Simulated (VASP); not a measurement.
# HoAuCl4 (P6/mmm) in VASP: a series of runs

Runs on HoAuCl4. Level: PBE. Tasks: single point, relaxation of cell and atoms.

Everything below comes from runs of VASP 6.6.1. Logs are shortened: lines on timing, memory, paths and dates and some standing lists are left out, and cuts for length are marked.

## 1. The cell of the first run

The structure is hexagonal, space group P6/mmm (No. 191). Conventional cell: a = 4.839 Å, b = 4.839 Å, c = 6.529 Å, α = 90.00°, β = 90.00°, γ = 120.00°. Ho (site symmetry 6/mmm) has 12 Cl at 3.18 Å and 2 Au at 3.26 Å within 4.2 Å. Au (site symmetry 6/mmm) has 2 Ho at 3.26 Å and 12 Cl at 3.30 Å within 4.3 Å. Within 3.7 Å of Cl (site symmetry 3m) lie 5 Cl at 2.79 to 3.50 Å and 3 Ho at 3.18 Å and 3 Au at 3.30 Å.

The cell was generated, and may not be a known phase.

## 2. Single point, PBE

Input file INCAR:

```
ALGO = Normal
EDIFF = 1E-6
ENCUT = 500
GGA = PE
GGA_COMPAT = False
ISIF = 2
ISMEAR = 0
LASPH = True
LCHARG = True
LELF = True
LMAXMIX = 6
LREAL = False
LVHAR = True
LWAVE = False
NBANDS = 33
NELM = 200
PREC = Accurate
SIGMA = 0.1
```

Input file KPOINTS:

```
k-points
0
Gamma
  6 6 2
```

Input file POSCAR:

```
HoAuCl4
1.0
    4.8385068432      0.0000000000      0.0000000000
   -2.4192534216      4.1902698426      0.0000000000
    0.0000000000      0.0000000000      6.5285162429
Ho Au Cl
1 1 4
Direct
    0.0000000000      0.0000000000      0.5000000000
    0.0000000000      0.0000000000      0.0000000000
    0.3333333333      0.6666666667      0.7316350395
    0.3333333333      0.6666666667      0.2683649605
    0.6666666667      0.3333333333      0.2683649605
    0.6666666667      0.3333333333      0.7316350395
```

Potentials or basis: VASP PAW PBE potentials, release 64 (Ho_3, Au, Cl), 4f in core.

The run is started by

```
cat potpaw_PBE.64/Ho_3/POTCAR potpaw_PBE.64/Au/POTCAR potpaw_PBE.64/Cl/POTCAR > POTCAR
mpirun -np 1 vasp_std > vasp.out
```

OUTCAR:

```text
EDIFF = 1E-6
   ENCUT = 500
   GGA = PE
   ISIF = 2
   ISMEAR = 0
   LASPH = True
   LREAL = False
   NELM = 200
   PREC = Accurate

 ion  position               nearest neighbor table
   1  0.000  0.000  0.500-   3 3.18   4 3.18   5 3.18   6 3.18   5 3.18   6 3.18   3 3.18   4 3.18
                             5 3.18   6 3.18   3 3.18   4 3.18   2 3.26   2 3.26
   2  0.000  0.000  0.000-   1 3.26   1 3.26
   3  0.333  0.667  0.732-   1 3.18   1 3.18   1 3.18
   4  0.333  0.667  0.268-   1 3.18   1 3.18   1 3.18
   5  0.667  0.333  0.268-   1 3.18   1 3.18   1 3.18
   6  0.667  0.333  0.732-   1 3.18   1 3.18   1 3.18

  LATTYP: Found a hexagonal cell.
 ALAT       =     4.8385068432
 C/A-ratio  =     1.3492832509

  Lattice vectors:

 A1 = (   4.8385068432,   0.0000000000,   0.0000000000)
 A2 = (  -2.4192534216,   4.1902698426,   0.0000000000)
 A3 = (   0.0000000000,   0.0000000000,   6.5285162429)

Analysis of symmetry for initial positions (statically):
=====================================================================
 Subroutine PRICEL returns:
 Original cell was already a primitive cell.

 Routine SETGRP: Setting up the symmetry group for a
 hexagonal supercell.

 Subroutine GETGRP returns: Found 24 space group operations
 (whereof 24 operations were pure point group operations)
 out of a pool of 24 trial point group operations.

The static configuration has the point symmetry D_6h.

Analysis of symmetry for dynamics (positions and initial velocities):
=====================================================================
 Subroutine PRICEL returns:
 Original cell was already a primitive cell.

 Routine SETGRP: Setting up the symmetry group for a
 hexagonal supercell.

 Subroutine GETGRP returns: Found 24 space group operations
 (whereof 24 operations were pure point group operations)
 out of a pool of 24 trial point group operations.

The dynamic configuration has the point symmetry D_6h.

 Subroutine INISYM returns: Found 24 space group operations
 (whereof 24 operations are pure point group operations),
 and found     1 'primitive' translations

----------------------------------------------------------------------------------------

                                     Primitive cell

  volume of cell :     132.3634

  direct lattice vectors                    reciprocal lattice vectors
     4.838506843  0.000000000  0.000000000     0.206675330  0.119324058  0.000000000
    -2.419253422  4.190269843  0.000000000     0.000000000  0.238648115  0.000000000
     0.000000000  0.000000000  6.528516243     0.000000000  0.000000000  0.153174161

  length of vectors
     4.838506843  4.838506843  6.528516243     0.238648115  0.238648115  0.153174161

  position of ions in fractional coordinates (direct lattice)
     0.000000000  0.000000000  0.500000000
     0.000000000  0.000000000  0.000000000
     0.333333333  0.666666667  0.731635039
     0.333333333  0.666666667  0.268364961
     0.666666667  0.333333333  0.268364961
     0.666666667  0.333333333  0.731635039

  ion indices of the primitive-cell ions
   primitive index   ion index
                 1           1
                 2           2
                 3           3
                 4           4
                 5           5
                 6           6

----------------------------------------------------------------------------------------

 KPOINTS: k-points

Automatic generation of k-mesh.
 Grid dimensions read from file:
 generate k-points for:    6    6    2

 Generating k-lattice:

  Cartesian coordinates                     Fractional coordinates (reciprocal lattice)
     0.034445888  0.019887343  0.000000000     0.166666667  0.000000000  0.000000000
     0.000000000  0.039774686  0.000000000     0.000000000  0.166666667  0.000000000
     0.000000000  0.000000000  0.076587081     0.000000000  0.000000000  0.500000000

  Length of vectors
     0.039774686  0.039774686  0.076587081

  Shift w.r.t. Gamma in fractional coordinates (k-lattice)
     0.000000000  0.000000000  0.000000000

 Subroutine IBZKPT returns following result:
 ===========================================

 Found     14 irreducible k-points:

 Following reciprocal coordinates:
            Coordinates               Weight
  0.000000  0.000000  0.000000      1.000000
  0.166667  0.000000  0.000000      6.000000
  0.333333  0.000000  0.000000      6.000000
  0.500000  0.000000  0.000000      3.000000
  0.166667  0.166667  0.000000      6.000000
  0.333333  0.166667  0.000000     12.000000
  0.333333  0.333333  0.000000      2.000000
  0.000000  0.000000  0.500000      1.000000
  0.166667  0.000000  0.500000      6.000000
  0.333333  0.000000  0.500000      6.000000
  0.500000  0.000000  0.500000      3.000000
  0.166667  0.166667  0.500000      6.000000
  0.333333  0.166667  0.500000     12.000000
  0.333333  0.333333  0.500000      2.000000
   k-points           NKPTS =     14   k-points in BZ     NKDIM =     14   number of bands    NBANDS=     33
   number of dos      NEDOS =    301   number of ions     NIONS =      6
   total plane-waves  NPLWV =  62208
   dimension x,y,z NGX =    36 NGY =   36 NGZ =   48
   dimension x,y,z NGXF=    72 NGYF=   72 NGZF=   96
   ions per type =               1   1   4
   NGX,Y,Z   is equivalent  to a cutoff of  12.37, 12.37, 12.22 a.u.
   NGXF,Y,Z  is equivalent  to a cutoff of  24.74, 24.74, 24.45 a.u.
 SYSTEM =  unknown system
   PREC   = accura    normal or accurate (medium, high low for compatibility)
   ISTART =      0    job   : 0-new  1-cont  2-samecut
   ICHARG =      2    charge: 1-file 2-atom 10-const
   ISPIN  =      1    spin polarized calculation?
   LNONCOLLINEAR =      F non collinear calculations
   LSORBIT =      F    spin-orbit coupling
   LASPH  =      T    aspherical Exc in radial PAW
   ENCUT  =  500.0 eV  36.75 Ry    6.06 a.u.   8.82  8.82 11.90*2*pi/ulx,y,z
   NELM   =    200;   NELMIN=  2; NELMDL= -5     # of ELM steps
   EDIFF  = 0.1E-05   stopping-criterion for ELM
   LREAL  =      F    real-space projection
   EDIFFG = 0.1E-04   stopping-criterion for IOM
   NSW    =      0    number of steps for IOM
   IBRION =     -1    ionic relax: 0-MD 1-quasi-New 2-CG
   NFREE  =      0    steps in history (QN), initial steepest desc. (CG)
   ISIF   =      2    stress and relaxation
   ISYM   =      2    0-nonsym 1-usesym 2-fastsym
   POTIM  = 0.5000    time-step for ionic-motion
   TEBEG  =    0.0;   TEEND  =   0.0 temperature during run
   PSTRESS=    0.0 pullay stress
   NELECT =      48.0000    total number of electrons
   NUPDOWN=      -1.0000    fix difference up-down
   EMIN   =  10.00;   EMAX   =-10.00  energy-range for DOS
   EFERMI =   0.00;   METHOD = LEGACY
   ISMEAR =     0;   SIGMA  =   0.10  broadening in eV -4-tet -1-fermi 0-gaus
   EFERMI_NEDOS =   21; number of points for ismear=-14 and -15
   IALGO  =     38    algorithm
   IMIX   =      4    mixing-type and parameters
     AMIX     =   0.40;   BMIX     =  1.00
     AMIX_MAG =   1.60;   BMIX_MAG =  1.00
  volume/ion in A,a.u.               =      22.06       148.87
  Fermi-wavevector in a.u.,A,eV,Ry     =   1.167435  2.206132 18.543434  1.362904
  Thomas-Fermi vector in A             =   2.303935
   LORBIT       =      0    0 simple, 1 ext, 2 COOP (PROOUT), +10 PAW based schemes
   GGA     = PE    functional components
   LHFCALC =     F    Hartree Fock is set to
   AEXX    =    0.0000 exact exchange contribution
   IVDW    =     0    specifies the selected vdW correction
   LEPSILON=     F    determine dielectric tensor
   LRPA    =     F    only Hartree local field effects (RPA)
 non-spin polarized calculation
 Gauss-broadening in eV      SIGMA  =   0.10
  energy-cutoff  :      500.00
  volume of cell :      132.36
 maximum number of plane-waves:      3384
 NGX is ok and might be reduce to    36

 number of electron      47.9999990 magnetization

 Free energy of the ion-electron system (eV)
  ---------------------------------------------------
  ext. energy  EPLUGINS =         0.00000000
  ---------------------------------------------------
  free energy    TOTEN  =       -18.25851073 eV

  energy without entropy =      -18.23060614  energy(sigma->0) =      -18.24455844

 E-fermi :   3.5907     XC(G=0):  -9.9471

 val. band max:        3.5689684068   @ k =   0.3333   0.1667   0.0000
 cond. band min:       3.6656434086   @ k =   0.5000   0.0000   0.0000
 fundamental gap:      0.0966750018
 Fermi energy:         3.5907279754

 k-point     1 :       0.0000    0.0000    0.0000
  band No.  band energies     occupation
      1     -21.5198      2.00000
      2     -21.4462      2.00000
      3     -21.4462      2.00000
      4     -12.0910      2.00000
      5     -11.4181      2.00000
      6      -9.9633      2.00000
[... 25 lines left out ...]
     32       9.6251      0.00000
     33      10.9170      0.00000

 k-point     2 :       0.1667    0.0000    0.0000
  band No.  band energies     occupation
      1     -21.5184      2.00000
      2     -21.4516      2.00000
      3     -21.4472      2.00000
      4     -11.9722      2.00000
      5     -11.3340      2.00000
      6     -10.1276      2.00000
[... 25 lines left out ...]
     32       9.0793      0.00000
     33      10.4459      0.00000
[... 394 lines left out ...]
     32      10.4338      0.00000
     33      10.8256      0.00000

 k-point    14 :       0.3333    0.3333    0.5000
  band No.  band energies     occupation
      1     -21.5161      2.00000
      2     -21.4606      2.00000
      3     -21.4606      2.00000
      4     -10.9988      2.00000
      5     -10.9988      2.00000
      6     -10.7189      2.00000
[... 25 lines left out ...]
     32      10.7674      0.00000
     33      10.7674      0.00000

------------------------ aborting loop because EDIFF is reached ----------------------------------------

  FORCE on cell =-STRESS in cart. coord.  units (eV):
  Direction    XX          YY          ZZ          XY          YZ          ZX
  --------------------------------------------------------------------------------------
  -------------------------------------------------------------------------------------
  Total       -0.2075899     -0.2075899     -0.1930531     -0.0000000      0.0000000      0.0000000
  in kB       -2.5127480     -2.5127480     -2.3367896     -0.0000000      0.0000000      0.0000000
  external PRESSURE =      -2.4540952 kB  Pullay stress =       0.0000000 kB

 VOLUME and BASIS-vectors are now :
 -----------------------------------------------------------------------------
  energy-cutoff  :      500.00
  volume of cell :      132.36
      direct lattice vectors                 reciprocal lattice vectors
     4.838506843  0.000000000  0.000000000     0.206675330  0.119324058  0.000000000
    -2.419253422  4.190269843  0.000000000     0.000000000  0.238648115  0.000000000
     0.000000000  0.000000000  6.528516243     0.000000000  0.000000000  0.153174161

 POSITION                                       TOTAL-FORCE (eV/Angst)
 -----------------------------------------------------------------------------------
      0.00000      0.00000      3.26426        -0.000000     -0.000000      0.000000
      0.00000      0.00000      0.00000         0.000000     -0.000000      0.000000
     -0.00000      2.79351      4.77649         0.000000      0.000000     -0.012648
     -0.00000      2.79351      1.75203         0.000000      0.000000      0.012648
      2.41925      1.39676      1.75203        -0.000000     -0.000000      0.012648
      2.41925      1.39676      4.77649        -0.000000      0.000000     -0.012648
 -----------------------------------------------------------------------------------
    total drift:                                0.000000     -0.000000     -0.000000

  FREE ENERGIE OF THE ION-ELECTRON SYSTEM (eV)
  ---------------------------------------------------
  free  energy   TOTEN  =       -18.2585107309 eV

  energy  without entropy=      -18.2306061399  energy(sigma->0) =      -18.24455844
```

It took 65 s on 1 thread of Intel Xeon Platinum 8488C (Sapphire Rapids), shared host; peak memory 0.26 GiB.

What came out:

```
Free energy            : -18.2585 eV
Pressure               : -0.2 GPa
Largest force          : 0.013 eV/Å
Band gap on the k mesh : zero (bands 24 and 25 overlap by 0.36 eV)
```

Forces in eV/Å, atoms in the order of the input:
```
Ho   0.000  0.000  0.000
Au   0.000  0.000  0.000
Cl   0.000  0.000 -0.013
Cl   0.000  0.000  0.013
Cl   0.000  0.000  0.013
Cl   0.000  0.000 -0.013
```

Levels at points of the mesh, in eV from the Fermi level:
```
           k point  band 21  band 22  band 23  band 24  band 25  band 26  band 27  band 28
(0.00, 0.00, 0.00)    -1.61    -0.85    -0.85    -0.41    -0.20     3.20     3.20     3.70
(0.50, 0.00, 0.00)    -0.75    -0.71    -0.70    -0.21     0.07     3.31     3.49     3.66
(0.00, 0.00, 0.50)    -1.81    -0.98    -0.83    -0.83     0.74     1.12     3.28     3.28
(0.50, 0.00, 0.50)    -1.21    -1.14    -0.90    -0.07     0.84     1.66     3.34     3.34
```

Caveat: the k points lie up to 0.48 Å⁻¹ apart; spin-orbit coupling is left out, which moves the levels of the heavy elements; the 4f electrons are frozen in the core, so they carry no moment and show no levels; the run has no spin polarisation.

## 3. Single point, PBE

This run uses another cell than the first one, of 28.34 Å³/atom.

Input file INCAR:

```
SYSTEM = HoAuCl4
PREC     = Accurate       ! precision mode
ENCUT    = 500            ! plane-wave cutoff, eV
EDIFF    = 1E-6           ! SCF threshold, eV
ISMEAR   = 0              ! smearing method
SIGMA    = 0.1            ! smearing width, eV
LREAL    = .False.        ! projectors in reciprocal space
LASPH    = .True.         ! aspherical terms in the spheres
NELM     = 200            ! most SCF steps
ALGO     = Normal         ! electronic algorithm
ISIF     = 2              ! what is computed and relaxed
LWAVE    = .False.        ! write WAVECAR
LCHARG   = .False.        ! write CHGCAR
GGA      = PE             ! functional
NBANDS   = 33             ! bands
GGA_COMPAT= .False.      
LMAXMIX  = 6              ! l up to which the mixer works
```

Input file KPOINTS:

```
regular mesh
0
Gamma
  6 6 2
  0 0 0
```

Input file POSCAR:

```
HoAuCl4
1.0
    5.0748288800      0.0000000000      0.0000000000
   -2.5374144400      4.3949307300      0.0000000000
    0.0000000000      0.0000000000      7.6251776000
Ho Au Cl
1 1 4
Direct
    0.0000000000      0.0000000000      0.5000000000
    0.0000000000      0.0000000000      0.0000000000
    0.3333333300      0.6666666700      0.7699642000
    0.3333333300      0.6666666700      0.2300358000
    0.6666666700      0.3333333300      0.2300358000
    0.6666666700      0.3333333300      0.7699642000
```

Potentials or basis: VASP PAW PBE potentials, release 64 (Ho_3, Au, Cl), 4f in core.

The run is started by

```
cat potpaw_PBE.64/Ho_3/POTCAR potpaw_PBE.64/Au/POTCAR potpaw_PBE.64/Cl/POTCAR > POTCAR
mpirun -np 1 vasp_std > vasp.out
```

OUTCAR:

```text
SYSTEM = HoAuCl4
   PREC = Accurate
   ENCUT = 500
   EDIFF = 1E-6
   ISMEAR = 0
   LREAL = .False.
   LASPH = .True.
   NELM = 200
   ISIF = 2
   GGA = PE

 ion  position               nearest neighbor table
   1  0.000  0.000  0.500-
   2  0.000  0.000  0.000-
   3  0.333  0.667  0.770-
   4  0.333  0.667  0.230-
   5  0.667  0.333  0.230-
   6  0.667  0.333  0.770-

  LATTYP: Found a hexagonal cell.
 ALAT       =     5.0748288800
 C/A-ratio  =     1.5025487125

  Lattice vectors:

 A1 = (   5.0748288800,   0.0000000000,   0.0000000000)
 A2 = (  -2.5374144400,   4.3949307300,   0.0000000000)
 A3 = (   0.0000000000,   0.0000000000,   7.6251776000)

Analysis of symmetry for initial positions (statically):
=====================================================================
 Subroutine PRICEL returns:
 Original cell was already a primitive cell.

[... 164 lines left out ...]

  energy without entropy =      -15.99104328  energy(sigma->0) =      -15.99521148

 E-fermi :   1.9396     XC(G=0):  -8.7800

 val. band max:        1.9237904105   @ k =   0.3333   0.3333   0.5000
 cond. band min:       1.9565022504   @ k =   0.3333   0.3333   0.0000
 fundamental gap:      0.0327118399
 Fermi energy:         1.9395755285

 k-point     1 :       0.0000    0.0000    0.0000
  band No.  band energies     occupation
      1     -25.0022      2.00000
      2     -25.0022      2.00000
      3     -24.9869      2.00000
      4     -12.8612      2.00000
      5     -12.6501      2.00000
      6     -11.3575      2.00000
[... 493 lines left out ...]
     32       7.5916      0.00000
     33       7.5923      0.00000

------------------------ aborting loop because EDIFF is reached ----------------------------------------

  FORCE on cell =-STRESS in cart. coord.  units (eV):
  Direction    XX          YY          ZZ          XY          YZ          ZX
  --------------------------------------------------------------------------------------
  -------------------------------------------------------------------------------------
  Total       -3.5300065     -3.5300065    -13.4036048      0.0000000     -0.0000000      0.0000000
  in kB      -33.2554392    -33.2554392   -126.2725050      0.0000000     -0.0000000      0.0000000
  external PRESSURE =     -64.2611278 kB  Pullay stress =       0.0000000 kB

 VOLUME and BASIS-vectors are now :
 -----------------------------------------------------------------------------
  energy-cutoff  :      500.00
  volume of cell :      170.07
      direct lattice vectors                 reciprocal lattice vectors
     5.074828880  0.000000000  0.000000000     0.197050979  0.113767436  0.000000000
    -2.537414440  4.394930730  0.000000000     0.000000000  0.227534872  0.000000000
     0.000000000  0.000000000  7.625177600     0.000000000  0.000000000  0.131144486

 POSITION                                       TOTAL-FORCE (eV/Angst)
 -----------------------------------------------------------------------------------
      0.00000      0.00000      3.81259         0.000000      0.000000      0.000000
      0.00000      0.00000      0.00000         0.000000      0.000000      0.000000
     -0.00000      2.92995      5.87111        -0.000000     -0.000000     -1.196373
     -0.00000      2.92995      1.75406        -0.000000     -0.000000      1.196373
      2.53741      1.46498      1.75406         0.000000      0.000000      1.196373
      2.53741      1.46498      5.87111         0.000000      0.000000     -1.196373
 -----------------------------------------------------------------------------------
    total drift:                               -0.000000      0.000000      0.000000

  FREE ENERGIE OF THE ION-ELECTRON SYSTEM (eV)
  ---------------------------------------------------
  free  energy   TOTEN  =       -15.9993796763 eV

  energy  without entropy=      -15.9910432762  energy(sigma->0) =      -15.99521148
```

Wall time 1.7 min (1 thread of Intel Xeon Platinum 8488C (Sapphire Rapids), shared host); peak memory 0.31 GiB.

What came out:

```
Free energy            : -15.9994 eV
Pressure               : -6.4 GPa
Largest force          : 1.196 eV/Å
Band gap on the k mesh : zero (bands 24 and 25 overlap by 0.77 eV)
```

Forces in eV/Å, atoms in the order of the input:
```
Ho   0.000  0.000  0.000
Au   0.000  0.000  0.000
Cl   0.000  0.000 -1.196
Cl   0.000  0.000  1.196
Cl   0.000  0.000  1.196
Cl   0.000  0.000 -1.196
```

Stress tensor (GPa, compression positive):
```
 -3.33   0.00   0.00
  0.00  -3.33   0.00
  0.00   0.00 -12.63
```

Caveat: the k points lie up to 0.41 Å⁻¹ apart, too coarse for converged energies and pressures of a metal; spin-orbit coupling is left out, which moves the levels of the heavy elements; the 4f electrons are frozen in the core, so they carry no moment and show no levels; the run has no spin polarisation; forces of over 1 eV/Å act on the atoms, so gaps and moduli don't describe the material at rest. Spin polarisation is off, so any magnetic state and its effect on volume and gap are missing.

(Continued in part 2 of 2.)

The gap in the log of VASP goes by the Fermi energy; the results here count the filled bands.